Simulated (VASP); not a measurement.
Write the native input for VASP 6.6.1 that does the following.

```
Task                   : molecular dynamics
Functional             : PBE
Potentials or basis    : VASP PAW PBE potentials, release 64 (Ag, Cl)
Cutoff                 : 520 eV
k mesh                 : 2 × 2 × 2
Occupations            : fermi-dirac, width 0.026 eV
Spin                   : no spin polarisation
Dipole correction      : no
Further INCAR settings : LREAL = Auto; ALGO = Normal; EDIFF = 1e-05; NBANDS = 86; ISYM = 0; IBRION = 0; POTIM = 3.0; NSW = 40
```

The structure of AgCl lies in POSCAR:

```
AgCl
1.0
    0.0000000000      5.5463676253      5.5463676253
    5.5463676253      0.0000000000      5.5463676253
    5.5463676253      5.5463676253      0.0000000000
Ag Cl
8 8
Direct
    0.0000000000      0.0000000000      0.0000000000
    0.0000000000      0.0000000000      0.5000000000
    0.0000000000      0.5000000000      0.0000000000
    0.0000000000      0.5000000000      0.5000000000
    0.5000000000      0.0000000000      0.0000000000
    0.5000000000      0.0000000000      0.5000000000
    0.5000000000      0.5000000000      0.0000000000
    0.5000000000      0.5000000000      0.5000000000
    0.2500000000      0.2500000000      0.2500000000
    0.2500000000      0.2500000000      0.7500000000
    0.2500000000      0.7500000000      0.2500000000
    0.2500000000      0.7500000000      0.7500000000
    0.7500000000      0.2500000000      0.2500000000
    0.7500000000      0.2500000000      0.7500000000
    0.7500000000      0.7500000000      0.2500000000
    0.7500000000      0.7500000000      0.7500000000
```

One way to write it, as run:

INCAR

```
SYSTEM = AgCl
ALGO     = Normal         ! electronic algorithm
EDIFF    = 1E-5           ! SCF threshold, eV
ENCUT    = 520            ! plane-wave cutoff, eV
GGA      = PE             ! functional
IBRION   = 0              ! ionic algorithm
ISIF     = 2              ! what is computed and relaxed
ISMEAR   = -1             ! smearing method
ISYM     = 0            
LANGEVIN_GAMMA= 10 10        
LASPH    = .True.         ! aspherical terms in the spheres
LCHARG   = .False.        ! write CHGCAR
LREAL    = Auto         
LUSENCCL = .False.      
LWAVE    = .False.        ! write WAVECAR
MDALGO   = 3            
NBANDS   = 86             ! bands
NELM     = 60             ! most SCF steps
NELMIN   = 4            
NSW      = 40             ! ionic steps
POTIM    = 3.0            ! step
PREC     = Accurate       ! precision mode
RANDOM_SEED= 7396 0 0     
SIGMA    = 0.026          ! smearing width, eV
TEBEG    = 300.0        
TEEND    = 300.0
```

KPOINTS

```
k-points
0
Gamma
  2 2 2
  0 0 0
```

Potentials or basis: VASP PAW PBE potentials, release 64 (Ag, Cl).

The run is started by

```bash
$ cat potpaw_PBE.64/Ag/POTCAR potpaw_PBE.64/Cl/POTCAR > POTCAR
$ mpirun -np 1 vasp_std > vasp.out
```

It took 38 min on 1 × NVIDIA H100 80GB with 1 thread of AMD EPYC 7R13 Processor (Zen 3), with other jobs on the host, peak memory 1.7 GiB.
